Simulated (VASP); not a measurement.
Input of a VASP 6.6.1 run:

INCAR

```
  ALGO = Normal
  EDIFF = 1E-8
  ENCUT = 400
  GGA = PE
  GGA_COMPAT = F
  ISIF = 2
  ISMEAR = -1
  LASPH = T
  LCHARG = F
  LEFG = T
  LREAL = F
  LWAVE = F
  NBANDS = 12
  NELM = 120
  PREC = Accurate
  SIGMA = 0.03
```

Contents of KPOINTS:

```
k-points
0
Gamma
  13 13 13
```

POSCAR

```
Ta
1.0
    2.7046704528      0.0000000000      0.0000000000
    0.0000000000      2.7046704528      0.0000000000
    0.0000000000      0.0000000000      2.7046704528
Ta
1
Direct
    0.0000000000      0.0000000000      0.0000000000
```

Potentials or basis: VASP PAW PBE potentials, release 64 (Ta_pv).

Launch:

```console
$ cat potpaw_PBE.64/Ta_pv/POTCAR > POTCAR
$ mpirun -np 1 vasp_std > vasp.out
```

Task: Estimate the band gap on the k mesh.

Result: Zero (an odd number of electrons rules out a gap without spin polarisation).

Task: What does it give for the pressure?

Result: 6.4 GPa.

Caveat: the cell stands under pressure; spin-orbit coupling is left out, which moves the levels of the heavy elements.

Run time: the VASP run behind this needed 9.1 s of wall time on one MPI rank of Intel Xeon (Emerald Rapids). The host was shared with other jobs.
